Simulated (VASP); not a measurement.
A run of VASP 6.6.1 is set up as follows.

Contents of POSCAR:

```
AgBr
1.0
    4.0921162106      0.0000000000      0.0414619171
    0.0000000000      4.0919047452      0.0000000000
   -0.0576709922      0.0000000000      5.7835259946
Ag Br
2 2
Direct
    0.7499714259      0.7500000000      0.7499778862
    0.2500285741      0.2500000000      0.2500221138
    0.2499845032      0.2500000000      0.7500035515
    0.7500154968      0.7500000000      0.2499964485
```

The input INCAR.step1:

```
PREC     = Accurate       # precision mode
ENCUT    = 400            # plane-wave cutoff, eV
EDIFF    = 1E-5           # SCF threshold, eV
ISMEAR   = 0              # smearing method
SIGMA    = 0.01           # smearing width, eV
LREAL    = False          # projectors in reciprocal space
LASPH    = True           # aspherical terms in the spheres
NELM     = 120            # most SCF steps
ALGO     = Normal         # electronic algorithm
ISIF     = 2              # what is computed and relaxed
LWAVE    = True           # write WAVECAR
LCHARG   = False          # write CHGCAR
GGA      = PE             # functional
NBANDS   = 26             # bands
GGA_COMPAT= False        
KPAR     = 4
```

Contents of INCAR.step2:

```
PREC     = Accurate       # precision mode
ENCUT    = 400            # plane-wave cutoff, eV
EDIFF    = 1E-6           # SCF threshold, eV
ISMEAR   = 0              # smearing method
SIGMA    = 0.01           # smearing width, eV
LREAL    = False          # projectors in reciprocal space
LASPH    = True           # aspherical terms in the spheres
NELM     = 120            # most SCF steps
ALGO     = Normal         # electronic algorithm
ISIF     = 2              # what is computed and relaxed
LWAVE    = False          # write WAVECAR
LCHARG   = False          # write CHGCAR
GGA      = PE             # functional
LHFCALC  = True           # exact exchange
HFSCREEN = 0.2079         # screening, 1/A
PRECFOCK = Normal       
ISTART   = 1            
NBANDS   = 26             # bands
GGA_COMPAT= False        
KPAR     = 4
```

KPOINTS

```
Automatic mesh
0
Gamma
  4 4 4
```

Potentials or basis: VASP PAW PBE potentials, release 64 (Ag, Br).

The run is started by

```sh
$ cat potpaw_PBE.64/Ag/POTCAR potpaw_PBE.64/Br/POTCAR > POTCAR
$ cp INCAR.step1 INCAR
$ mpirun -np 4 vasp_std > vasp.out
$ cp INCAR.step2 INCAR
$ mpirun -np 4 vasp_std > vasp.out
```

**Question.** What does it give for the pressure?

**Answer.** 0.7 GPa.

**Question.** Predict the band gap on the k mesh.

**Answer.** 2.01 eV.

Stress tensor (GPa, compression positive):
```
0.75 0.00 0.00
0.00 0.75 0.00
0.00 0.00 0.57
```

Caveat: the PAW data sets were made with another functional, which shifts forces and pressure a little. A k mesh can miss the band edges.

Run time: the HSE06 single point behind this (4 atoms in its input) took 13 min on 4 MPI ranks of Intel Xeon 6975P-C (Granite Rapids). The host was shared with other jobs, which can slow a run.
